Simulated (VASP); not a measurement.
A run of VASP 6.6.1 is set up as follows.

POSCAR.step1

```
BeSe
1.0
    0.0000000000      2.4655126745      2.4655126745
    2.4655126745      0.0000000000      2.4655126745
    2.4655126745      2.4655126745      0.0000000000
Se Be
1 1
Direct
    0.7500000000      0.7500000000      0.7500000000
    0.0000000000      0.0000000000      0.0000000000
```

The input POSCAR.step2:

```
BeSe
1.0
    0.0000000000      2.5007390434      2.5007390434
    2.5007390434      0.0000000000      2.5007390434
    2.5007390434      2.5007390434      0.0000000000
Se Be
1 1
Direct
    0.7500000000      0.7500000000      0.7500000000
    0.0000000000      0.0000000000      0.0000000000
```

The input POSCAR.step3:

```
BeSe
1.0
    0.0000000000      2.5350000000      2.5350000000
    2.5350000000      0.0000000000      2.5350000000
    2.5350000000      2.5350000000      0.0000000000
Se Be
1 1
Direct
    0.7500000000      0.7500000000      0.7500000000
    0.0000000000      0.0000000000      0.0000000000
```

Contents of POSCAR.step4:

```
BeSe
1.0
    0.0000000000      2.5683590887      2.5683590887
    2.5683590887      0.0000000000      2.5683590887
    2.5683590887      2.5683590887      0.0000000000
Se Be
1 1
Direct
    0.7500000000      0.7500000000      0.7500000000
    0.0000000000      0.0000000000      0.0000000000
```

Contents of POSCAR.step5:

```
BeSe
1.0
    0.0000000000      2.6008734149      2.6008734149
    2.6008734149      0.0000000000      2.6008734149
    2.6008734149      2.6008734149      0.0000000000
Se Be
1 1
Direct
    0.7500000000      0.7500000000      0.7500000000
    0.0000000000      0.0000000000      0.0000000000
```

Contents of INCAR:

```
SYSTEM = BeSe
GGA      = PE             ! functional
ISMEAR   = 0              ! smearing method
SIGMA    = 0.03           ! smearing width, eV
LWAVE    = .FALSE.        ! write WAVECAR
LCHARG   = .FALSE.        ! write CHGCAR
ISIF     = 2              ! what is computed and relaxed
NSW      = 0              ! ionic steps
PREC     = Accurate       ! precision mode
LASPH    = .TRUE.         ! aspherical terms in the spheres
LREAL    = .FALSE.        ! projectors in reciprocal space
ALGO     = Normal         ! electronic algorithm
EDIFF    = 1E-6           ! SCF threshold, eV
NELM     = 120            ! most SCF steps
GGA_COMPAT= .FALSE.      
ENCUT    = 320            ! plane-wave cutoff, eV
EFERMI   = MIDGAP
```

File KPOINTS:

```
Automatic mesh
0
Gamma
  8 8 8
  0 0 0
```

Potentials or basis: VASP PAW PBE potentials, release 64 (Se, Be).

Command:

```console
$ cat potpaw_PBE.64/Se/POTCAR potpaw_PBE.64/Be/POTCAR > POTCAR
$ cp POSCAR.step1 POSCAR
$ mpirun -np 1 vasp_std > vasp.out
$ cp POSCAR.step2 POSCAR
$ mpirun -np 1 vasp_std > vasp.out
$ cp POSCAR.step3 POSCAR
$ mpirun -np 1 vasp_std > vasp.out
$ cp POSCAR.step4 POSCAR
$ mpirun -np 1 vasp_std > vasp.out
$ cp POSCAR.step5 POSCAR
$ mpirun -np 1 vasp_std > vasp.out
```

Question: Estimate the bulk modulus.

Answer: 75 GPa.

Question: Predict the equilibrium volume.

Answer: 17.40 Å³/atom.

Energy against volume, from the lowest point:
| volume (Å³/atom) | energy (meV/atom) |
| --- | --- |
| 14.987 | 99.08 |
| 15.639 | 49.03 |
| 16.290 | 17.88 |
| 16.942 | 2.43 |
| 17.594 | 0.00 |

PBE usually gives volumes a little too large and moduli too small. Zero-point motion and thermal expansion aren't in these numbers.

Run time: the PBE equation of state behind this (2 atoms in its input) took 11 s (wall time) on one MPI rank of Intel Xeon 6975P-C (Granite Rapids). The host was shared, so the time is rough.
